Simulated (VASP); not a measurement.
C: single point with PBE

Crystal: C.

```
C
1.0
     2.56509    0.00000    0.00000
    -1.28255    2.22144    0.00000
     0.00000    0.00000    7.05141
C
4
Direct
  0.00000 0.00000 0.00000
  0.00000 0.00000 0.50000
  0.33333 0.66667 0.00500
  0.66667 0.33333 0.50500
```

* Program: VASP 6.6.1
* Task: single point
* Functional: PBE
* Potentials or basis: VASP PAW PBE potentials, release 64 (C)
* Cutoff: 600 eV
* k mesh: 11 × 11 × 4
* Occupations: fermi-dirac, width 0.05 eV
* Spin: no spin polarisation
* Dipole correction: no
* Further INCAR settings: ALGO = Normal; EDIFF = 1e-06; NBANDS = 16

| Property | Result |
| --- | --- |
| Pressure | -25.4 GPa |
| Largest force | 0.581 eV/Å |

Forces on the atoms (eV/Å):
```
C    0.000  0.000  0.581
C    0.000  0.000  0.581
C    0.000  0.000 -0.581
C    0.000  0.000 -0.581
```

Stress tensor (GPa, compression positive):
```
-38.90   0.00   0.00
  0.00 -38.90   0.00
  0.00   0.00   1.50
```

Run time: 32 s on 1 thread of Intel Xeon 8481C, with other jobs on the host, peak memory 0.16 GiB.

Caveat: the stress differs along the axes, from -39 to 2 GPa; this functional lacks dispersion, which binds layers or chains, so the pressure and a relaxed spacing across them are unreliable.
